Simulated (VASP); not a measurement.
# Fe (P6_3/mmc) in VASP: single point with r2SCAN

Aim: the single point of Fe with r2SCAN.

All numbers are computed with VASP 6.6.1; they aren't measurements. Logs are shortened: lines on timing, memory, paths and dates and some standing lists are left out, and cuts for length are marked.

## 1. The cell of the first run

Symmetry: P6_3/mmc, No. 194, hexagonal system. The conventional cell has a = 2.616 Å, b = 2.616 Å, c = 4.548 Å, α = 90.00°, β = 90.00°, γ = 120.00°. Within 3.5 Å of Fe (site symmetry -6m2) lie 12 Fe at 2.62 to 2.73 Å.

This isn't the form of Fe at room conditions, which is bcc.

## 2. Single point, r2SCAN, collinear spin, ferromagnetic start (13.48 Å³/atom)

The input, POSCAR:

```
Fe
1.0
    2.6164397607      0.0000000000      0.0000000000
   -1.3082198804      2.2659033003      0.0000000000
    0.0000000000      0.0000000000      4.5481579415
Fe
2
Direct
    0.3333333333      0.6666666667      0.2500000000
    0.6666666667      0.3333333333      0.7500000000
```

The input, INCAR.step1:

```
SYSTEM = Fe
  ALGO = Normal
  EDIFF = 1E-4
  ENCUT = 520
  GGA = PE
  ISMEAR = 0
  ISPIN = 2
  LASPH = .TRUE.
  LCHARG = .FALSE.
  LMAXMIX = 4
  LREAL = .FALSE.
  LWAVE = .TRUE.
  MAGMOM = 3.21 3.21
  NBANDS = 19
  NELM = 150
  PREC = Accurate
  SIGMA = 0.1
```

The input, INCAR.step2:

```
SYSTEM = Fe
  ALGO = Normal
  EDIFF = 1E-6
  ENCUT = 520
  ISIF = 2
  ISMEAR = 0
  ISPIN = 2
  ISTART = 1
  LASPH = .TRUE.
  LCHARG = .TRUE.
  LELF = .TRUE.
  LMAXMIX = 4
  LMIXTAU = .TRUE.
  LORBIT = 11
  LREAL = .FALSE.
  LVHAR = .TRUE.
  LWAVE = .FALSE.
  MAGMOM = 3.21 3.21
  METAGGA = R2SCAN
  NBANDS = 19
  NELM = 150
  PREC = Accurate
  SIGMA = 0.1
```

The input, KPOINTS:

```
k-points
0
G
  18 18 10
  0 0 0
```

Potentials or basis: VASP PAW PBE potentials, release 64 (Fe).

On the command line:

```sh
$ cat potpaw_PBE.64/Fe/POTCAR > POTCAR
$ cp INCAR.step1 INCAR
$ mpirun -np 1 vasp_std > vasp.out
$ cp INCAR.step2 INCAR
$ mpirun -np 1 vasp_std > vasp.out
```

OUTCAR:

```text
SYSTEM = Fe
   EDIFF = 1E-6
   ENCUT = 520
   ISIF = 2
   ISMEAR = 0
   ISPIN = 2
   ISTART = 1
   LASPH = .TRUE.
   LORBIT = 11
   LREAL = .FALSE.
   METAGGA = R2SCAN
   NELM = 150
   PREC = Accurate

 ion  position               nearest neighbor table
   1  0.333  0.667  0.250-   2 2.73   2 2.73   2 2.73   2 2.73   2 2.73   2 2.73
   2  0.667  0.333  0.750-   1 2.73   1 2.73   1 2.73   1 2.73   1 2.73   1 2.73

  LATTYP: Found a hexagonal cell.
 ALAT       =     2.6164397607
 C/A-ratio  =     1.7383002696

  Lattice vectors:

 A1 = (   2.6164397607,   0.0000000000,   0.0000000000)
 A2 = (  -1.3082198804,   2.2659033003,   0.0000000000)
 A3 = (   0.0000000000,   0.0000000000,   4.5481579415)

Analysis of symmetry for initial positions (statically):
=====================================================================
 Subroutine PRICEL returns:
 Original cell was already a primitive cell.

 Routine SETGRP: Setting up the symmetry group for a
 hexagonal supercell.

 Subroutine GETGRP returns: Found 24 space group operations
 (whereof 12 operations were pure point group operations)
 out of a pool of 24 trial point group operations.

The static configuration has the point symmetry D_3d.
 The point group associated with its full space group is D_6h.

Analysis of symmetry for dynamics (positions and initial velocities):
=====================================================================
 Subroutine PRICEL returns:
 Original cell was already a primitive cell.

 Routine SETGRP: Setting up the symmetry group for a
 hexagonal supercell.

 Subroutine GETGRP returns: Found 24 space group operations
 (whereof 12 operations were pure point group operations)
 out of a pool of 24 trial point group operations.

The dynamic configuration has the point symmetry D_3d.
 The point group associated with its full space group is D_6h.

Analysis of structural, dynamic, and magnetic symmetry:
=====================================================================
 Subroutine PRICEL returns:
 Original cell was already a primitive cell.

 Routine SETGRP: Setting up the symmetry group for a
 hexagonal supercell.

 Subroutine GETGRP returns: Found 24 space group operations
 (whereof 12 operations were pure point group operations)
 out of a pool of 24 trial point group operations.

The overall configuration has the point symmetry D_3d.
 The point group associated with its full space group is D_6h.

 Subroutine INISYM returns: Found 24 space group operations
 (whereof 12 operations are pure point group operations),
 and found     1 'primitive' translations

----------------------------------------------------------------------------------------

                                     Primitive cell

  volume of cell :      26.9642

  direct lattice vectors                    reciprocal lattice vectors
     2.616439761  0.000000000  0.000000000     0.382198748  0.220662550  0.000000000
    -1.308219880  2.265903300  0.000000000     0.000000000  0.441325100  0.000000000
     0.000000000  0.000000000  4.548157942     0.000000000  0.000000000  0.219869233

  length of vectors
     2.616439761  2.616439761  4.548157942     0.441325100  0.441325100  0.219869233

  position of ions in fractional coordinates (direct lattice)
     0.333333333  0.666666667  0.250000000
     0.666666667  0.333333333  0.750000000

  ion indices of the primitive-cell ions
   primitive index   ion index
                 1           1
                 2           2

----------------------------------------------------------------------------------------

 KPOINTS: k-points

Automatic generation of k-mesh.
 Grid dimensions read from file:
 generate k-points for:   18   18   10

 Generating k-lattice:

  Cartesian coordinates                     Fractional coordinates (reciprocal lattice)
     0.021233264  0.012259031  0.000000000     0.055555556  0.000000000  0.000000000
     0.000000000  0.024518061  0.000000000     0.000000000  0.055555556  0.000000000
     0.000000000  0.000000000  0.021986923     0.000000000  0.000000000  0.100000000

  Length of vectors
     0.024518061  0.024518061  0.021986923

  Shift w.r.t. Gamma in fractional coordinates (k-lattice)
     0.000000000  0.000000000  0.000000000

 Subroutine IBZKPT returns following result:
 ===========================================

 Found    222 irreducible k-points:

 Following reciprocal coordinates:
            Coordinates               Weight
  0.000000  0.000000  0.000000      1.000000
  0.055556  0.000000  0.000000      6.000000
  0.111111  0.000000  0.000000      6.000000
  0.166667  0.000000  0.000000      6.000000
  0.222222  0.000000  0.000000      6.000000
  0.277778  0.000000  0.000000      6.000000
[... 16 lines left out ...]
  0.333333  0.111111  0.000000     12.000000
  0.388889  0.111111  0.000000     12.000000
 [... further k-points ...]
   k-points           NKPTS =    222   k-points in BZ     NKDIM =    222   number of bands    NBANDS=     19
   number of dos      NEDOS =    301   number of ions     NIONS =      2
   total plane-waves  NPLWV =  14400
   dimension x,y,z NGX =    20 NGY =   20 NGZ =   36
   dimension x,y,z NGXF=    40 NGYF=   40 NGZF=   72
   ions per type =               2
   NGX,Y,Z   is equivalent  to a cutoff of  12.71, 12.71, 13.16 a.u.
   NGXF,Y,Z  is equivalent  to a cutoff of  25.42, 25.42, 26.32 a.u.
 SYSTEM =  Fe
   PREC   = accura    normal or accurate (medium, high low for compatibility)
   ISTART =      1    job   : 0-new  1-cont  2-samecut
   ICHARG =      0    charge: 1-file 2-atom 10-const
   ISPIN  =      2    spin polarized calculation?
   LNONCOLLINEAR =      F non collinear calculations
   LSORBIT =      F    spin-orbit coupling
   LASPH  =      T    aspherical Exc in radial PAW
   ENCUT  =  520.0 eV  38.22 Ry    6.18 a.u.   4.86  4.86  8.46*2*pi/ulx,y,z
   NELM   =    150;   NELMIN=  2; NELMDL=  0     # of ELM steps
   EDIFF  = 0.1E-05   stopping-criterion for ELM
   LREAL  =      F    real-space projection
   EDIFFG = 0.1E-04   stopping-criterion for IOM
   NSW    =      0    number of steps for IOM
   IBRION =     -1    ionic relax: 0-MD 1-quasi-New 2-CG
   NFREE  =      0    steps in history (QN), initial steepest desc. (CG)
   ISIF   =      2    stress and relaxation
   ISYM   =      2    0-nonsym 1-usesym 2-fastsym
   POTIM  = 0.5000    time-step for ionic-motion
   TEBEG  =    0.0;   TEEND  =   0.0 temperature during run
   PSTRESS=    0.0 pullay stress
   NELECT =      16.0000    total number of electrons
   NUPDOWN=      -1.0000    fix difference up-down
   EMIN   =  10.00;   EMAX   =-10.00  energy-range for DOS
   EFERMI =   0.00;   METHOD = LEGACY
   ISMEAR =     0;   SIGMA  =   0.10  broadening in eV -4-tet -1-fermi 0-gaus
   EFERMI_NEDOS =   21; number of points for ismear=-14 and -15
   IALGO  =     38    algorithm
   IMIX   =      4    mixing-type and parameters
     AMIX     =   0.40;   BMIX     =  1.00
     AMIX_MAG =   1.60;   BMIX_MAG =  1.00
  volume/ion in A,a.u.               =      13.48        90.98
  Fermi-wavevector in a.u.,A,eV,Ry     =   1.375685  2.599667 25.749144  1.892509
  Thomas-Fermi vector in A             =   2.500998
   LORBIT       =     11    0 simple, 1 ext, 2 COOP (PROOUT), +10 PAW based schemes
   METAGGA = R2SCAN    functional components
   LHFCALC =     F    Hartree Fock is set to
   AEXX    =    0.0000 exact exchange contribution
   IVDW    =     0    specifies the selected vdW correction
   LEPSILON=     F    determine dielectric tensor
   LRPA    =     F    only Hartree local field effects (RPA)
 spin polarized calculation
 Gauss-broadening in eV      SIGMA  =   0.10
  energy-cutoff  :      520.00
  volume of cell :       26.96
 maximum number of plane-waves:       744
 NGX is ok and might be reduce to    20

 number of electron      16.0000005 magnetization       5.7478712

 Free energy of the ion-electron system (eV)
  ---------------------------------------------------
  ext. energy  EPLUGINS =         0.00000000
  ---------------------------------------------------
  free energy    TOTEN  =       -28.28467797 eV

  energy without entropy =      -28.27516239  energy(sigma->0) =      -28.27992018

 E-fermi :   4.8145     XC(G=0): -13.1734

 val. band max:        4.8145211398   @ k =   0.3333   0.0556   0.4000
 cond. band min:       4.8149743624   @ k =   0.2222   0.2222   0.0000
 fundamental gap:      0.0004532226
 Fermi energy:         4.8145271547

 spin component 1

 k-point     1 :       0.0000    0.0000    0.0000
  band No.  band energies     occupation
      1      -3.5936      1.00000
      2      -0.4502      1.00000
      3       1.3903      1.00000
      4       1.4177      1.00000
      5       1.4178      1.00000
      6       1.6014      1.00000
[... 11 lines left out ...]
     18      28.2625      0.00000
     19      28.7714      0.00000
[... 485 lines left out ...]
 k-point    24 :       0.3889    0.1111    0.0000
  band No.  band energies     occupation
      1      -0.1014      1.00000
      2      -0.0761      1.00000
      3      -0.0010      1.00000
      4       1.1847      1.00000
      5       1.3252      1.00000
      6       1.6578      1.00000
[... 11 lines left out ...]
     18      23.1070      0.00000
     19      24.4816      0.00000

 [... further k-points ...]

 spin component 2

 k-point     1 :       0.0000    0.0000    0.0000
  band No.  band energies     occupation
      1      -4.0062      1.00000
      2       0.9248      1.00000
      3       3.3788      1.00000
      4       4.2549      1.00000
      5       5.1821      0.00000
      6       5.1822      0.00000
[... 11 lines left out ...]
     18      29.4681      0.00000
     19      30.1521      0.00000
[... 485 lines left out ...]
 k-point    24 :       0.3889    0.1111    0.0000
  band No.  band energies     occupation
      1       1.3923      1.00000
      2       2.5080      1.00000
      3       3.0458      1.00000
      4       3.1940      1.00000
      5       4.8138      0.50417
      6       5.0692      0.00016
[... 11 lines left out ...]
     18      23.5082      0.00000
     19      25.9078      0.00000

 [... further k-points ...]

------------------------ aborting loop because EDIFF is reached ----------------------------------------

  FORCE on cell =-STRESS in cart. coord.  units (eV):
  Direction    XX          YY          ZZ          XY          YZ          ZX
  --------------------------------------------------------------------------------------
  -------------------------------------------------------------------------------------
  Total       -2.2305087     -2.2305087     -2.1811443      0.0000000     -0.0000000      0.0000000
  in kB     -132.5338639   -132.5338639   -129.6006926      0.0000000     -0.0000000      0.0000000
  external PRESSURE =    -131.5561402 kB  Pullay stress =       0.0000000 kB

 VOLUME and BASIS-vectors are now :
 -----------------------------------------------------------------------------
  energy-cutoff  :      520.00
  volume of cell :       26.96
      direct lattice vectors                 reciprocal lattice vectors
     2.616439761  0.000000000  0.000000000     0.382198748  0.220662550  0.000000000
    -1.308219880  2.265903300  0.000000000     0.000000000  0.441325100  0.000000000
     0.000000000  0.000000000  4.548157942     0.000000000  0.000000000  0.219869233

 POSITION                                       TOTAL-FORCE (eV/Angst)
 -----------------------------------------------------------------------------------
     -0.00000      1.51060      1.13704        -0.000000     -0.000000      0.000000
      1.30822      0.75530      3.41112         0.000000      0.000000      0.000000
 -----------------------------------------------------------------------------------
    total drift:                                0.000000     -0.000000     -0.000000

  FREE ENERGIE OF THE ION-ELECTRON SYSTEM (eV)
  ---------------------------------------------------
  free  energy   TOTEN  =       -28.2846779689 eV

  energy  without entropy=      -28.2751623889  energy(sigma->0) =      -28.27992018

 total charge

# of ion       s       p       d       tot
------------------------------------------
    1        0.444   0.449   6.078   6.971
    2        0.444   0.449   6.078   6.971
--------------------------------------------------
tot          0.887   0.899  12.157  13.942

 magnetization (x)

# of ion       s       p       d       tot
------------------------------------------
    1       -0.005  -0.072   3.018   2.941
    2       -0.005  -0.072   3.018   2.941
--------------------------------------------------
tot         -0.011  -0.144   6.035   5.881
```

It took 9.4 min on 1 thread of AMD EPYC 7R13, shared host; peak memory 0.28 GiB.

Results:

```yaml
Free_energy: -28.2847 eV
Pressure: -13.2 GPa
Net_moment: 5.75 μB per cell
Site_moments: Fe +2.94 μB
Valence_electrons_inside_the_program's_atomic_spheres: Fe 6.97
```

Stress tensor (GPa, compression positive):
```
-13.25   0.00   0.00
  0.00 -13.25   0.00
  0.00   0.00 -12.96
```

Caveat: the cell stands under tension; the PAW data sets were made with another functional, which shifts forces and pressure a little.
